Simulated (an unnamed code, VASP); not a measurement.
# Two plane-wave programs on AlSn3

```
Al Sn
1.0
     4.52527    0.00000    0.00000
     0.00000    4.52527    0.00000
     0.00000    0.00000    4.52527
Al Sn
1 3
Direct
  0.00000 0.00000 0.00000
  0.00000 0.50000 0.50000
  0.50000 0.00000 0.50000
  0.50000 0.50000 0.00000
```

Alike in both runs: task single point; functional r2SCAN; k mesh 4 × 4 × 4; no spin polarisation.

```csv
,VASP,unnamed code
version,VASP 6.6.1,unnamed code
potentials or method,"VASP PAW PBE potentials, release 64 (Al, Sn_d)",PAW plane waves
plane-wave cutoff (eV),550,500
occupations,"fermi-dirac, width 0.1 eV",fermi-dirac
valence electrons in the cell,45,45
```

|  | VASP | unnamed code | unnamed code less VASP |
| --- | --- | --- | --- |
| gap on the k mesh at the Fermi level (eV) | none | none | - |
| pressure (GPa) | 3.9 | 3.9 | +0.01 |

VASP's potentials were made for PBE, not for r2SCAN. A gap of «none» marks a metal or a gap that the smearing closes.

Time and hardware:

|  | VASP | unnamed code |
| --- | --- | --- |
| wall time | not given | 5 s |
| run on | 1 core | 1 thread |
| processor | Intel Xeon 8259CL | Arm Neoverse V2 |
| launch command | `mpirun -np 1 vasp_std > vasp.out` | `dft run input.yaml --threads 1 --pin off --max-ram 2560MiB --backend cpu --events-out ev --progress --plain --runs-dir out` |

Each run was timed once on a host shared with other jobs, which can slow it. A time includes anything else that the run computed. The unnamed code was a development build. These times show the scale of the cost.
